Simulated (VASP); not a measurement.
# SbSe in VASP: single point with PBE

Aim: the single point of SbSe with PBE.

All numbers are computed with VASP 6.6.1; they aren't measurements. Logs are shortened: lines on timing, memory, paths and dates and some standing lists are left out, and cuts for length are marked.

## (1) The cell of the first run

The typed cell holds 2 atoms: a = 4.546 Å, b = 4.546 Å, c = 4.546 Å, α = 50.96°, β = 50.96°, γ = 50.96°.

## (2) Single point, PBE

INCAR reads:

```
SYSTEM = SbSe
PREC     = Accurate       ! precision mode
ENCUT    = 500            ! plane-wave cutoff, eV
EDIFF    = 1E-6           ! SCF threshold, eV
ISMEAR   = 0              ! smearing method
SIGMA    = 0.1            ! smearing width, eV
LREAL    = .False.        ! projectors in reciprocal space
LASPH    = .True.         ! aspherical terms in the spheres
NELM     = 120            ! most SCF steps
ALGO     = Normal         ! electronic algorithm
ISIF     = 2              ! what is computed and relaxed
LWAVE    = .False.        ! write WAVECAR
LCHARG   = .True.         ! write CHGCAR
GGA      = PE             ! functional
LELF     = .True.         ! ELF
LVHAR    = .True.       
NBANDS   = 12             ! bands
GGA_COMPAT= .False.
```

KPOINTS reads:

```
Automatic mesh
0
Gamma
  15 15 15
  0 0 0
```

POSCAR reads:

```
SbSe
1.0
    1.9555040558      1.1290107931      3.9454790626
   -1.9555040558      1.1290107931      3.9454790626
    0.0000000000     -2.2580215859      3.9454790626
Sb Se
1 1
Direct
    0.2500054483      0.2500054483      0.2500054483
    0.7499925517      0.7499925517      0.7499925517
```

Potentials or basis: VASP PAW PBE potentials, release 64 (Sb, Se).

Launch:

```
cat potpaw_PBE.64/Sb/POTCAR potpaw_PBE.64/Se/POTCAR > POTCAR
mpirun -np 1 vasp_std > vasp.out
```

OUTCAR:

```text
SYSTEM = SbSe
   PREC = Accurate
   ENCUT = 500
   EDIFF = 1E-6
   ISMEAR = 0
   LREAL = .False.
   LASPH = .True.
   NELM = 120
   ISIF = 2
   GGA = PE

 ion  position               nearest neighbor table
   1  0.250  0.250  0.250-   2 3.00   2 3.00   2 3.00   2 3.00   2 3.00   2 3.00
   2  0.750  0.750  0.750-   1 3.00   1 3.00   1 3.00   1 3.00   1 3.00   1 3.00

  LATTYP: Found a trigonal (rhomboedric) cell.
 ALAT       =     4.5459285648
 COS(alpha) =     0.6299143686

  Lattice vectors:

 A1 = (   1.9555040558,   1.1290107931,   3.9454790626)
 A2 = (  -1.9555040558,   1.1290107931,   3.9454790626)
 A3 = (   0.0000000000,  -2.2580215859,   3.9454790626)

Analysis of symmetry for initial positions (statically):
=====================================================================
 Subroutine PRICEL returns:
 Original cell was already a primitive cell.

 Routine SETGRP: Setting up the symmetry group for a
 trigonal (rhombohedral) supercell.

 Subroutine GETGRP returns: Found  6 space group operations
 (whereof  6 operations were pure point group operations)
 out of a pool of 12 trial point group operations.

The static configuration has the point symmetry C_3v.

Analysis of symmetry for dynamics (positions and initial velocities):
=====================================================================
 Subroutine PRICEL returns:
 Original cell was already a primitive cell.

 Routine SETGRP: Setting up the symmetry group for a
 trigonal (rhombohedral) supercell.

 Subroutine GETGRP returns: Found  6 space group operations
 (whereof  6 operations were pure point group operations)
 out of a pool of 12 trial point group operations.

The dynamic configuration has the point symmetry C_3v.

 Subroutine INISYM returns: Found  6 space group operations
 (whereof  6 operations are pure point group operations),
 and found     1 'primitive' translations

----------------------------------------------------------------------------------------

                                     Primitive cell

  volume of cell :      52.2646

  direct lattice vectors                    reciprocal lattice vectors
     1.955504056  1.129010793  3.945479063     0.255688552  0.147621854  0.084484882
    -1.955504056  1.129010793  3.945479063    -0.255688552  0.147621854  0.084484882
     0.000000000 -2.258021586  3.945479063     0.000000000 -0.295243708  0.084484882

  length of vectors
     4.545928565  4.545928565  4.545928565     0.307093703  0.307093703  0.307093703

  position of ions in fractional coordinates (direct lattice)
     0.250005448  0.250005448  0.250005448
     0.749992552  0.749992552  0.749992552

  ion indices of the primitive-cell ions
   primitive index   ion index
                 1           1
                 2           2

----------------------------------------------------------------------------------------

 KPOINTS: Automatic mesh

Automatic generation of k-mesh.
 Grid dimensions read from file:
 generate k-points for:   15   15   15

 Generating k-lattice:

  Cartesian coordinates                     Fractional coordinates (reciprocal lattice)
     0.017045903  0.009841457  0.005632325     0.066666667 -0.000000000 -0.000000000
    -0.017045903  0.009841457  0.005632325    -0.000000000  0.066666667 -0.000000000
     0.000000000 -0.019682914  0.005632325     0.000000000  0.000000000  0.066666667

  Length of vectors
     0.020472914  0.020472914  0.020472914

  Shift w.r.t. Gamma in fractional coordinates (k-lattice)
     0.000000000  0.000000000  0.000000000

 Subroutine IBZKPT returns following result:
 ===========================================

 Found    344 irreducible k-points:

 Following reciprocal coordinates:
            Coordinates               Weight
  0.000000  0.000000  0.000000      1.000000
  0.066667 -0.000000  0.000000      6.000000
  0.133333  0.000000 -0.000000      6.000000
  0.200000 -0.000000  0.000000      6.000000
  0.266667  0.000000 -0.000000      6.000000
  0.333333 -0.000000 -0.000000      6.000000
[... 16 lines left out ...]
  0.133333  0.133333 -0.000000      6.000000
  0.200000  0.133333 -0.000000     12.000000
 [... further k-points ...]
   k-points           NKPTS =    344   k-points in BZ     NKDIM =    344   number of bands    NBANDS=     12
   number of dos      NEDOS =    301   number of ions     NIONS =      2
   total plane-waves  NPLWV =  46656
   dimension x,y,z NGX =    36 NGY =   36 NGZ =   36
   dimension x,y,z NGXF=    72 NGYF=   72 NGZF=   72
   ions per type =               1   1
   NGX,Y,Z   is equivalent  to a cutoff of  13.17, 13.17, 13.17 a.u.
   NGXF,Y,Z  is equivalent  to a cutoff of  26.33, 26.33, 26.33 a.u.
 SYSTEM =  SbSe
   PREC   = accura    normal or accurate (medium, high low for compatibility)
   ISTART =      0    job   : 0-new  1-cont  2-samecut
   ICHARG =      2    charge: 1-file 2-atom 10-const
   ISPIN  =      1    spin polarized calculation?
   LNONCOLLINEAR =      F non collinear calculations
   LSORBIT =      F    spin-orbit coupling
   LASPH  =      T    aspherical Exc in radial PAW
   ENCUT  =  500.0 eV  36.75 Ry    6.06 a.u.   8.29  8.29  8.29*2*pi/ulx,y,z
   NELM   =    120;   NELMIN=  2; NELMDL= -5     # of ELM steps
   EDIFF  = 0.1E-05   stopping-criterion for ELM
   LREAL  =      F    real-space projection
   EDIFFG = 0.1E-04   stopping-criterion for IOM
   NSW    =      0    number of steps for IOM
   IBRION =     -1    ionic relax: 0-MD 1-quasi-New 2-CG
   NFREE  =      0    steps in history (QN), initial steepest desc. (CG)
   ISIF   =      2    stress and relaxation
   ISYM   =      2    0-nonsym 1-usesym 2-fastsym
   POTIM  = 0.5000    time-step for ionic-motion
   TEBEG  =    0.0;   TEEND  =   0.0 temperature during run
   PSTRESS=    0.0 pullay stress
   NELECT =      11.0000    total number of electrons
   NUPDOWN=      -1.0000    fix difference up-down
   EMIN   =  10.00;   EMAX   =-10.00  energy-range for DOS
   EFERMI =   0.00;   METHOD = LEGACY
   ISMEAR =     0;   SIGMA  =   0.10  broadening in eV -4-tet -1-fermi 0-gaus
   EFERMI_NEDOS =   21; number of points for ismear=-14 and -15
   IALGO  =     38    algorithm
   IMIX   =      4    mixing-type and parameters
     AMIX     =   0.40;   BMIX     =  1.00
     AMIX_MAG =   1.60;   BMIX_MAG =  1.00
  volume/ion in A,a.u.               =      26.13       176.35
  Fermi-wavevector in a.u.,A,eV,Ry     =   0.973800  1.840215 12.902221  0.948287
  Thomas-Fermi vector in A             =   2.104209
   LORBIT       =      0    0 simple, 1 ext, 2 COOP (PROOUT), +10 PAW based schemes
   GGA     = PE    functional components
   LHFCALC =     F    Hartree Fock is set to
   AEXX    =    0.0000 exact exchange contribution
   IVDW    =     0    specifies the selected vdW correction
   LEPSILON=     F    determine dielectric tensor
   LRPA    =     F    only Hartree local field effects (RPA)
 non-spin polarized calculation
 Gauss-broadening in eV      SIGMA  =   0.10
  energy-cutoff  :      500.00
  volume of cell :       52.26
 maximum number of plane-waves:      1343
 NGX is ok and might be reduce to    36
   NGX = 17   NGY = 17   NGZ = 17

 number of electron      11.0000000 magnetization

 Free energy of the ion-electron system (eV)
  ---------------------------------------------------
  ext. energy  EPLUGINS =         0.00000000
  ---------------------------------------------------
  free energy    TOTEN  =        -7.73355487 eV

  energy without entropy =       -7.72892734  energy(sigma->0) =       -7.73124110

 E-fermi :   6.3990     XC(G=0):  -9.7872

 val. band max:        6.3983957266   @ k =   0.4000   0.2000   0.1333
 cond. band min:       6.4194377086   @ k =  -0.3333   0.3333   0.0667
 fundamental gap:      0.0210419821
 Fermi energy:         6.3989942708

 k-point     1 :       0.0000    0.0000    0.0000
  band No.  band energies     occupation
      1      -8.4138      2.00000
      2      -1.2179      2.00000
      3       2.0476      2.00000
      4       4.2622      2.00000
      5       4.2622      2.00000
      6       9.0009      0.00000
      7       9.0009      0.00000
      8       9.6379      0.00000
      9      10.4938      0.00000
     10      12.5169      0.00000
     11      12.5169      0.00000
     12      13.8319      0.00000

 k-point     2 :       0.0667   -0.0000    0.0000
  band No.  band energies     occupation
      1      -8.3712      2.00000
      2      -1.3025      2.00000
      3       2.1105      2.00000
      4       4.2002      2.00000
      5       4.2493      2.00000
      6       8.6828      0.00000
      7       8.8023      0.00000
      8       9.3760      0.00000
      9      10.6907      0.00000
     10      12.2848      0.00000
     11      12.6594      0.00000
     12      14.1059      0.00000

 k-point     3 :       0.1333    0.0000   -0.0000
  band No.  band energies     occupation
      1      -8.2458      2.00000
      2      -1.5430      2.00000
      3       2.2758      2.00000
      4       4.0616      2.00000
      5       4.2162      2.00000
      6       7.9457      0.00000
      7       8.3252      0.00000
      8       8.7965      0.00000
      9      11.1243      0.00000
     10      11.9900      0.00000
     11      13.0526      0.00000
     12      14.8346      0.00000
[... 286 lines left out ...]
 k-point    23 :       0.1333    0.1333   -0.0000
  band No.  band energies     occupation
      1      -8.2082      2.00000
      2      -1.7032      2.00000
      3       2.2932      2.00000
      4       3.9458      2.00000
      5       4.5007      2.00000
      6       6.9411      0.00000
      7       8.9985      0.00000
      8       9.4301      0.00000
      9      10.8272      0.00000
     10      12.2230      0.00000
     11      13.5372      0.00000
     12      14.0869      0.00000

 k-point    24 :       0.2000    0.1333   -0.0000
  band No.  band energies     occupation
      1      -8.0701      2.00000
      2      -1.9281      2.00000
      3       2.2831      2.00000
      4       3.7789      2.00000
      5       4.6094      2.00000
      6       6.3340      1.64176
      7       8.6660      0.00000
      8       9.3665      0.00000
      9      10.8215      0.00000
     10      12.4969      0.00000
     11      14.0153      0.00000
     12      14.4493      0.00000

 [... further k-points ...]

------------------------ aborting loop because EDIFF is reached ----------------------------------------

  FORCE on cell =-STRESS in cart. coord.  units (eV):
  Direction    XX          YY          ZZ          XY          YZ          ZX
  --------------------------------------------------------------------------------------
  -------------------------------------------------------------------------------------
  Total       -0.0196079     -0.0196079     -0.0192650      0.0000000     -0.0000000      0.0000000
  in kB       -0.6010822     -0.6010822     -0.5905705      0.0000000     -0.0000000      0.0000000
  external PRESSURE =      -0.5975783 kB  Pullay stress =       0.0000000 kB

 VOLUME and BASIS-vectors are now :
 -----------------------------------------------------------------------------
  energy-cutoff  :      500.00
  volume of cell :       52.26
      direct lattice vectors                 reciprocal lattice vectors
     1.955504056  1.129010793  3.945479063     0.255688552  0.147621854  0.084484882
    -1.955504056  1.129010793  3.945479063    -0.255688552  0.147621854  0.084484882
     0.000000000 -2.258021586  3.945479063     0.000000000 -0.295243708  0.084484882

 POSITION                                       TOTAL-FORCE (eV/Angst)
 -----------------------------------------------------------------------------------
      0.00000      0.00000      2.95917         0.000000     -0.000000     -0.000298
      0.00000      0.00000      8.87724         0.000000      0.000000      0.000298
 -----------------------------------------------------------------------------------
    total drift:                               -0.000000      0.000000      0.000000

  FREE ENERGIE OF THE ION-ELECTRON SYSTEM (eV)
  ---------------------------------------------------
  free  energy   TOTEN  =        -7.7335548660 eV

  energy  without entropy=       -7.7289273384  energy(sigma->0) =       -7.73124110
```

It took 3.8 min on 1 thread of Intel Xeon 8259CL, shared host; peak memory 0.38 GiB.

Results:

```
Free energy            : -7.7336 eV
Pressure               : -0.1 GPa
Band gap on the k mesh : zero (an odd number of electrons rules out a gap without spin polarisation)
```

Levels at points of the mesh, in eV from the Fermi level:
```
           k point  band 1  band 2  band 3  band 4  band 5  band 6  band 7  band 8  band 9  band 10
(0.00, 0.00, 0.00)  -14.81   -7.62   -4.35   -2.14   -2.14    2.60    2.60    3.24    4.09     6.12
```

Caveat: spin-orbit coupling is left out, which moves the levels of the heavy elements.
